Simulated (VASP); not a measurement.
ZnCu2SnSe4, 8 atoms in the cell. It takes space group I-42m (No. 121, tetragonal). The conventional cell has a = 5.597 Å, b = 5.597 Å, c = 11.198 Å, α = 90.00°, β = 90.00°, γ = 90.00°. Within 3.2 Å of Zn (site symmetry -42m) lie 4 Se at 2.43 Å. Cu (site symmetry -4) has 4 Se at 2.35 Å within 3.1 Å. Within 3.4 Å of Sn (site symmetry -42m) lie 4 Se at 2.57 Å. Se (site symmetry m) has 2 Cu at 2.35 Å and 1 Zn at 2.43 Å and 1 Sn at 2.57 Å within 3.1 Å. 

```yaml
Program: VASP 6.6.1
Task: single point
Functional: LDA
Potentials_or_basis: VASP PAW LDA potentials, release 64 (Zn, Cu, Sn_d, Se)
Cutoff: 520 eV
k_mesh: 7 × 7 × 7
Occupations: fermi-dirac, width 0.1 eV
Spin: no spin polarisation
Dipole_correction: no
Further_INCAR_settings: ALGO = Normal; EDIFF = 1e-06; NBANDS = 46
```

Potentials or basis: VASP PAW LDA potentials, release 64 (Zn, Cu, Sn_d, Se).

The run is started by

```sh
$ cat potpaw_LDA.64/Zn/POTCAR potpaw_LDA.64/Cu/POTCAR potpaw_LDA.64/Sn_d/POTCAR potpaw_LDA.64/Se/POTCAR > POTCAR
$ mpirun -np 1 vasp_std > vasp.out
```

Hardware: 1 thread of Intel(R) Xeon(R) Platinum 8488C (Sapphire Rapids), with other jobs on the host.

**Question.** Estimate the wall time of this run.

**Answer.** It took 7.6 min on 1 thread of Intel(R) Xeon(R) Platinum 8488C (Sapphire Rapids), with other jobs on the host, peak memory 0.53 GiB. Counts: scf iterations 15, k points 40.
